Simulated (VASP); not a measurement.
Runs of VASP 6.6.1 on TiAs. The structure is that of space group P6_3/mmc (No. 194), or close to it. The cells are those of the table. 

| cell | gap on the mesh (eV) | pressure (GPa) |
| --- | --- | --- |
| a = 3.571, b = 3.571, c = 5.998 Å, angles 90.0, 90.0, 120.0°, 4 atoms | none | 9.0 |
| a = 3.621, b = 3.621, c = 6.022 Å, angles 90.0, 90.0, 120.0°, 4 atoms | none | (a) |
| a = 3.671, b = 3.671, c = 6.040 Å, angles 90.0, 90.0, 120.0°, 4 atoms | none | 0.4 |
| a = 3.720, b = 3.720, c = 6.059 Å, angles 90.0, 90.0, 120.0°, 4 atoms | none | -3.1 |

Alike in all rows: task single point; level r2SCAN; potentials or basis VASP PAW PBE potentials, release 64 (Ti_sv, As); no spin polarisation; k mesh 12 × 12 × 8; cutoff (eV) 520; smearing gaussian 0.1 eV.

Q: Estimate the missing entries.

A: (a) 4.3.

Caveats: the PAW data sets were made with another functional, which shifts forces and pressure a little; the cell stands under pressure (at least some runs); the cell stands under tension (at least some runs).

A k mesh can miss the band edges, and the runs leave out spin-orbit coupling on As.

A gap of «none» marks levels without a gap at the run's occupations.

Cost: 4 timed runs behind this (r2SCAN single point; inputs of 4 atoms) needed 4.9 to 5.8 min of wall time each, on one MPI rank of AMD EPYC 9R45 (Zen 5). Launch command: `mpirun -np 1 vasp_std > vasp.out`. The hosts were shared with other jobs, which can slow a run.
